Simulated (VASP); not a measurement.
# SnO (P4/nmm) in VASP: single point with PBE

Aim: the single point of SnO with PBE.

Program: VASP 6.6.1. These are calculated values, not measurements. Logs are shortened: lines on timing, memory, paths and dates and some standing lists are left out, and cuts for length are marked.

## (1) The cell of the first run

Symmetry: P4/nmm, No. 129, tetragonal system. Conventional cell: a = 3.793 Å, b = 3.793 Å, c = 4.758 Å, α = 90.00°, β = 90.00°, γ = 90.00°. Within 2.9 Å of Sn (site symmetry 4mm) lie 4 O at 2.22 Å. O (site symmetry -4m2) has 4 Sn at 2.22 Å and 4 O at 2.68 Å within 2.9 Å.

## (2) Single point, PBE

File INCAR:

```
ALGO = Normal
EDIFF = 1E-6
ENCUT = 1340
GGA = PE
GGA_COMPAT = False
ISIF = 2
ISMEAR = -1
LASPH = True
LCHARG = False
LREAL = False
LWAVE = False
NBANDS = 28
NELM = 120
PREC = Accurate
SIGMA = 0.02
```

File KPOINTS:

```
k-points
0
Gamma
  6 6 6
```

File POSCAR:

```
SnO
1.0
    3.7926488446      0.0000000000      0.0000000000
    0.0000000000      3.7926488446      0.0000000000
    0.0000000000      0.0000000000      4.7582137846
Sn O
2 2
Direct
    0.5000000000      0.0000000000      0.2410340871
    0.0000000000      0.5000000000      0.7589659129
    0.0000000000      0.0000000000      0.0000000000
    0.5000000000      0.5000000000      0.0000000000
```

Potentials or basis: VASP PAW PBE potentials, release 64 (Sn_d, O_h).

Launch:

```
$ cat potpaw_PBE.64/Sn_d/POTCAR potpaw_PBE.64/O_h/POTCAR > POTCAR
$ mpirun -np 1 vasp_std > vasp.out
```

OUTCAR:

```text
EDIFF = 1E-6
   ENCUT = 1340
   GGA = PE
   ISIF = 2
   ISMEAR = -1
   LASPH = True
   LREAL = False
   NELM = 120
   PREC = Accurate

 ion  position               nearest neighbor table
   1  0.500  0.000  0.241-   3 2.22   4 2.22   4 2.22   3 2.22   2 3.53   2 3.53   2 3.53   2 3.53
                             2 3.64   2 3.64   2 3.64   2 3.64
   2  0.000  0.500  0.759-   3 2.22   4 2.22   3 2.22   4 2.22   1 3.53   1 3.53   1 3.53   1 3.53
                             1 3.64   1 3.64   1 3.64   1 3.64
   3  0.000  0.000  0.000-   1 2.22   2 2.22   2 2.22   1 2.22
   4  0.500  0.500  0.000-   1 2.22   2 2.22   1 2.22   2 2.22

  LATTYP: Found a simple tetragonal cell.
 ALAT       =     3.7926488446
 C/A-ratio  =     1.2545885421

  Lattice vectors:

 A1 = (   3.7926488446,   0.0000000000,   0.0000000000)
 A2 = (   0.0000000000,   3.7926488446,   0.0000000000)
 A3 = (   0.0000000000,   0.0000000000,   4.7582137846)

Analysis of symmetry for initial positions (statically):
=====================================================================
 Subroutine PRICEL returns:
 Original cell was already a primitive cell.

 Routine SETGRP: Setting up the symmetry group for a
 simple tetragonal supercell.

 Subroutine GETGRP returns: Found 16 space group operations
 (whereof  8 operations were pure point group operations)
 out of a pool of 16 trial point group operations.

The static configuration has the point symmetry D_2d.
 The point group associated with its full space group is D_4h.

Analysis of symmetry for dynamics (positions and initial velocities):
=====================================================================
 Subroutine PRICEL returns:
 Original cell was already a primitive cell.

 Routine SETGRP: Setting up the symmetry group for a
 simple tetragonal supercell.

 Subroutine GETGRP returns: Found 16 space group operations
 (whereof  8 operations were pure point group operations)
 out of a pool of 16 trial point group operations.

The dynamic configuration has the point symmetry D_2d.
 The point group associated with its full space group is D_4h.

 Subroutine INISYM returns: Found 16 space group operations
 (whereof  8 operations are pure point group operations),
 and found     1 'primitive' translations

[... 92 lines left out ...]
   ISPIN  =      1    spin polarized calculation?
   LNONCOLLINEAR =      F non collinear calculations
   LSORBIT =      F    spin-orbit coupling
   LASPH  =      T    aspherical Exc in radial PAW
   ENCUT  = 1340.0 eV  98.49 Ry    9.92 a.u.  11.32 11.32 14.20*2*pi/ulx,y,z
   NELM   =    120;   NELMIN=  2; NELMDL= -5     # of ELM steps
   EDIFF  = 0.1E-05   stopping-criterion for ELM
   LREAL  =      F    real-space projection
   EDIFFG = 0.1E-04   stopping-criterion for IOM
   NSW    =      0    number of steps for IOM
   IBRION =     -1    ionic relax: 0-MD 1-quasi-New 2-CG
   NFREE  =      0    steps in history (QN), initial steepest desc. (CG)
   ISIF   =      2    stress and relaxation
   ISYM   =      2    0-nonsym 1-usesym 2-fastsym
   POTIM  = 0.5000    time-step for ionic-motion
   TEBEG  =    0.0;   TEEND  =   0.0 temperature during run
   PSTRESS=    0.0 pullay stress
   NELECT =      40.0000    total number of electrons
   NUPDOWN=      -1.0000    fix difference up-down
   EMIN   =  10.00;   EMAX   =-10.00  energy-range for DOS
   EFERMI =   0.00;   METHOD = LEGACY
   ISMEAR =    -1;   SIGMA  =   0.02  broadening in eV -4-tet -1-fermi 0-gaus
   EFERMI_NEDOS =   21; number of points for ismear=-14 and -15
   IALGO  =     38    algorithm
   IMIX   =      4    mixing-type and parameters
     AMIX     =   0.40;   BMIX     =  1.00
     AMIX_MAG =   1.60;   BMIX_MAG =  1.00
  volume/ion in A,a.u.               =      17.11       115.47
  Fermi-wavevector in a.u.,A,eV,Ry     =   1.368732  2.586528 25.489526  1.873427
  Thomas-Fermi vector in A             =   2.494670
   LORBIT       =      0    0 simple, 1 ext, 2 COOP (PROOUT), +10 PAW based schemes
   GGA     = PE    functional components
   LHFCALC =     F    Hartree Fock is set to
   AEXX    =    0.0000 exact exchange contribution
   IVDW    =     0    specifies the selected vdW correction
   LEPSILON=     F    determine dielectric tensor
   LRPA    =     F    only Hartree local field effects (RPA)
 non-spin polarized calculation
  energy-cutoff  :     1340.00
  volume of cell :       68.44
 maximum number of plane-waves:      7680
 NGX is ok and might be reduce to    48

 number of electron      39.9999998 magnetization

 Free energy of the ion-electron system (eV)
  ---------------------------------------------------
  ext. energy  EPLUGINS =         0.00000000
  ---------------------------------------------------
  free energy    TOTEN  =       -22.65494003 eV

  energy without entropy =      -22.65440062  energy(sigma->0) =      -22.65467033

 E-fermi :   7.6789     XC(G=0): -10.3902

 val. band max:        7.6651561147   @ k =   0.5000   0.5000   0.0000
 cond. band min:       7.7267433351   @ k =   0.0000   0.0000   0.0000
 fundamental gap:      0.0615872204
 Fermi energy:         7.6789488875

 k-point     1 :       0.0000    0.0000    0.0000
  band No.  band energies     occupation
      1     -14.3954      2.00000
      2     -13.9352      2.00000
      3     -13.9352      2.00000
      4     -13.9269      2.00000
      5     -13.8846      2.00000
      6     -13.8803      2.00000
[... 733 lines left out ...]
     27      16.8882      0.00000
     28      16.8882      0.00000

 [... further k-points ...]

------------------------ aborting loop because EDIFF is reached ----------------------------------------

  FORCE on cell =-STRESS in cart. coord.  units (eV):
  Direction    XX          YY          ZZ          XY          YZ          ZX
  --------------------------------------------------------------------------------------
  -------------------------------------------------------------------------------------
  Total        2.5091504      2.5091504      2.1318569      0.0000000      0.0000000      0.0000000
  in kB       58.7364981     58.7364981     49.9044649      0.0000000      0.0000000      0.0000000
  external PRESSURE =      55.7924870 kB  Pullay stress =       0.0000000 kB

 VOLUME and BASIS-vectors are now :
 -----------------------------------------------------------------------------
  energy-cutoff  :     1340.00
  volume of cell :       68.44
      direct lattice vectors                 reciprocal lattice vectors
     3.792648845  0.000000000  0.000000000     0.263667964  0.000000000  0.000000000
     0.000000000  3.792648845  0.000000000     0.000000000  0.263667964  0.000000000
     0.000000000  0.000000000  4.758213785     0.000000000  0.000000000  0.210162898

 POSITION                                       TOTAL-FORCE (eV/Angst)
 -----------------------------------------------------------------------------------
      1.89632      0.00000      1.14689        -0.000000      0.000000      0.574122
      0.00000      1.89632      3.61132         0.000000     -0.000000     -0.574122
      0.00000      0.00000      0.00000        -0.000000      0.000000      0.000000
      1.89632      1.89632      0.00000         0.000000      0.000000      0.000000
 -----------------------------------------------------------------------------------
    total drift:                                0.000000      0.000000      0.000000

  FREE ENERGIE OF THE ION-ELECTRON SYSTEM (eV)
  ---------------------------------------------------
  free  energy   TOTEN  =       -22.6549400305 eV

  energy  without entropy=      -22.6544006233  energy(sigma->0) =      -22.65467033
```

OSZICAR:

```text
N       E                     dE             d eps       ncg     rms          rms(c)
DAV:   1     0.584128335511E+03    0.58413E+03   -0.33891E+04  2292   0.395E+03
DAV:   2     0.998770859408E+02   -0.48425E+03   -0.46774E+03  2272   0.855E+02
DAV:   3    -0.136132978055E+02   -0.11349E+03   -0.10892E+03  2748   0.250E+02
DAV:   4    -0.258823239564E+02   -0.12269E+02   -0.12069E+02  2720   0.770E+01
DAV:   5    -0.262788583362E+02   -0.39653E+00   -0.39576E+00  2472   0.144E+01    0.118E+01
DAV:   6    -0.226411527508E+02    0.36377E+01   -0.14821E+01  3740   0.434E+01    0.481E+00
DAV:   7    -0.226754924375E+02   -0.34340E-01   -0.20072E+00  2548   0.859E+00    0.259E+00
DAV:   8    -0.226648584199E+02    0.10634E-01   -0.33878E-01  3272   0.432E+00    0.878E-01
DAV:   9    -0.226537955911E+02    0.11063E-01   -0.58536E-02  3632   0.256E+00    0.259E-01
DAV:  10    -0.226553613157E+02   -0.15657E-02   -0.86205E-03  3056   0.884E-01    0.169E-01
DAV:  11    -0.226549000034E+02    0.46131E-03   -0.22014E-03  3532   0.461E-01    0.226E-02
DAV:  12    -0.226549556837E+02   -0.55680E-04   -0.46303E-04  2356   0.129E-01    0.421E-02
DAV:  13    -0.226549412150E+02    0.14469E-04   -0.39870E-05  3016   0.569E-02    0.104E-02
DAV:  14    -0.226549399228E+02    0.12922E-05   -0.80595E-06  2708   0.203E-02    0.230E-03
DAV:  15    -0.226549400305E+02   -0.10770E-06   -0.87655E-07  1476   0.641E-03
   1 F= -.22654940E+02 E0= -.22654670E+02  d E =-.539407E-03
```

Wall time 2.9 min (1 thread of Intel Xeon Platinum 8559C (Emerald Rapids), shared host); peak memory 0.5 GiB.

What came out:

| Property | Result |
| --- | --- |
| Free energy | -22.6549 eV |
| Pressure | 5.6 GPa |
| Largest force | 0.574 eV/Å |
| Band gap on the k mesh | zero (bands 20 and 21 overlap by 0.06 eV) |

Forces in eV/Å, atoms in the order of the input:
```
Sn   0.000  0.000  0.574
Sn   0.000  0.000 -0.574
O    0.000  0.000  0.000
O    0.000  0.000  0.000
```

Stress tensor (GPa, compression positive):
```
5.87 0.00 0.00
0.00 5.87 0.00
0.00 0.00 4.99
```

Levels at points of the mesh, in eV from the Fermi level:
```csv
k point,band 16,band 17,band 18,band 19,band 20,band 21,band 22,band 23,band 24,band 25
"(0.00, 0.00, 0.00)",-6.39,-3.55,-3.25,-3.25,0.05,2.21,4.57,4.64,4.64,5.87
"(0.50, 0.00, 0.00)",-5.09,-4.95,-4.95,-2.78,-2.78,3.32,3.32,5.94,5.94,6.16
"(0.50, 0.50, 0.00)",-5.22,-2.58,-2.58,-1.88,-1.88,-0.01,-0.01,4.52,4.52,7.49
"(0.00, 0.00, 0.50)",-3.63,-3.27,-3.27,-2.96,-2.25,1.72,2.88,2.88,3.66,8.12
"(0.50, 0.00, 0.50)",-5.59,-4.90,-4.90,-1.76,-1.76,2.69,2.69,5.41,5.41,6.83
"(0.50, 0.50, 0.50)",-5.72,-2.75,-2.75,-2.59,-2.59,2.31,2.31,4.23,4.23,5.68
```

Caveat: the cell stands under pressure; semilocal functionals underestimate gaps, and a narrow one can read as zero; spin-orbit coupling is left out, which moves the levels of the heavy elements.

The gap in the log of VASP goes by the Fermi energy; the results here count the filled bands.